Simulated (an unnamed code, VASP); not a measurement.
## AlBSb2 in VASP and in the unnamed code

```
CELL_PARAMETERS angstrom
3.92469 0.00000 0.00000
0.00000 3.92469 0.00000
0.00000 0.00000 5.76003
ATOMIC_POSITIONS crystal
B 0.00000 0.00000 0.00000
Sb 0.00000 0.50000 0.21485
Sb 0.50000 0.00000 0.78515
Al 0.50000 0.50000 0.50000
```

Alike in both runs: task single point; functional r2SCAN; k mesh 6 × 6 × 4; occupations fermi-dirac, width 0.02 eV; no spin polarisation.

|  | VASP | unnamed code |
| --- | --- | --- |
| version | VASP 6.6.1 | unnamed code |
| potentials or method | VASP PAW PBE potentials, release 64 (B, Sb, Al) | plane waves, PAW |
| plane-wave cutoff (eV) | 520 | 500 |
| valence electrons in the cell | 16 | 36 |

```csv
,VASP,unnamed code,unnamed code less VASP
pressure (GPa),5.5,5.1,-0.35
rms of the force components (eV/Å),0.030,0.036,+0.0062
```

VASP's potentials were made for PBE, not for r2SCAN. VASP's potentials hold 16 valence electrons a cell and the unnamed code's 36, so a difference there can come from the potentials and not from the codes.

Spin-orbit coupling is off throughout.

How long it took:

|  | VASP | unnamed code |
| --- | --- | --- |
| wall time | not given | 7.3 s |
| run on | 1 core | 2 threads |
| processor | AMD EPYC 9R45 (Zen 5) | Arm Neoverse V1 |
| launch command | `mpirun -np 1 vasp_std > vasp.out` | `dft run input.yaml --threads 2 --pin off --max-ram 2764MiB --backend cpu --events-out ev --progress --plain --runs-dir out` |

Each run was timed once on a shared host, so it is rough. A time includes anything else that the run computed. The unnamed code was a development build.
